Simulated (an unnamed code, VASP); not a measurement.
HfBr3F in VASP and in the unnamed code

```
Hf Br F
1.0
     5.07469    0.00000    0.00000
     0.00000    5.07469    0.00000
     0.00000    0.00000   10.10062
Hf Br F
2 6 2
Direct
  0.00000 0.00000 0.00000
  0.00000 0.00000 0.50000
  0.50000 0.50000 0.00000
  0.50000 0.50000 0.50000
  0.00000 0.50000 0.28158
  0.00000 0.50000 0.71842
  0.50000 0.00000 0.21842
  0.50000 0.00000 0.78158
  0.50000 0.50000 0.25000
  0.50000 0.50000 0.75000
```

Alike in both runs: task single point; functional PBE; k mesh 4 × 4 × 2; occupations gaussian, width 0.1 eV; no spin polarisation.

|  | VASP | unnamed code |
| --- | --- | --- |
| version | VASP 6.6.1 | unnamed code |
| potentials or method | VASP PAW PBE potentials, release 64 (Hf_pv, Br, F) | scalar-relativistic, plane waves, PAW |
| plane-wave cutoff (eV) | 520 | 420 |
| valence electrons in the cell | 76 | 108 |

The unnamed code gave:

```
gap on the k mesh at the Fermi level (eV)                     : none
pressure (GPa)                                                : -4.7
traceless stress, the component that is largest in VASP (GPa) : 0.64
rms of the force components (eV/Å)                            : 0.322
```

Question: What did VASP give for the same quantities?

Answer: gap on the k mesh at the Fermi level (eV): none; pressure (GPa): -4.8; traceless stress, the component that is largest in VASP (GPa): 0.65; rms of the force components (eV/Å): 0.324.

Atom by atom the forces differ by 0.001 eV/Å (rms over components). A gap of «none» marks a metal or a gap that the smearing closes. With one functional, cell and mesh, what is left measures potentials, basis and numerics. VASP's potentials hold 76 valence electrons a cell and the unnamed code's 108, so a difference there can come from the potentials and not from the codes.

Neither program's run includes spin-orbit coupling.

Time and hardware:

- unnamed code: 24 s of wall time on 1 thread of an Intel Xeon at 2.5 GHz (Skylake/Cascade Lake), started by `dft run input.yaml --threads 1 --pin off --max-ram 2560MiB --backend cpu --events-out ev --progress --plain --runs-dir out`.

Each run was timed once on a shared host, so it is rough. A run may also have computed things that aren't shown. The unnamed code was a development build.
